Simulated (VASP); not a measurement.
HPd2Rh2, 5 atoms in the cell. The cell holds a slab with vacuum, 5 atoms: a = 2.758 Å, b = 2.758 Å, c = 25.743 Å, α = 90.00°, β = 90.00°, γ = 120.00°. 

* Program: VASP 6.6.1
* Task: single point
* Functional: r2SCAN
* Potentials or basis: VASP PAW PBE potentials, release 64 (Pd, Rh_pv, H)
* Cutoff: 440 eV
* k mesh: 7 × 7 × 1
* Occupations: fermi-dirac, width 0.3 eV
* Spin: no spin polarisation
* Dipole correction: yes
* Further INCAR settings: ALGO = Normal; EDIFF = 1e-06; NBANDS = 34

Potentials or basis: VASP PAW PBE potentials, release 64 (Pd, Rh_pv, H).

Run with:

```sh
$ cat potpaw_PBE.64/Pd/POTCAR potpaw_PBE.64/Rh_pv/POTCAR potpaw_PBE.64/H/POTCAR > POTCAR
$ cp INCAR.step1 INCAR
$ mpirun -np 1 vasp_std > vasp.out
$ cp INCAR.step2 INCAR
$ mpirun -np 1 vasp_std > vasp.out
```

Hardware: 1 thread of Intel Xeon 8481C (shared host).

How long does it take, and how much memory?

Wall time 5.4 min on 1 thread of Intel Xeon 8481C, with other jobs on the host, peak memory 0.29 GiB. Counts: k points 8.
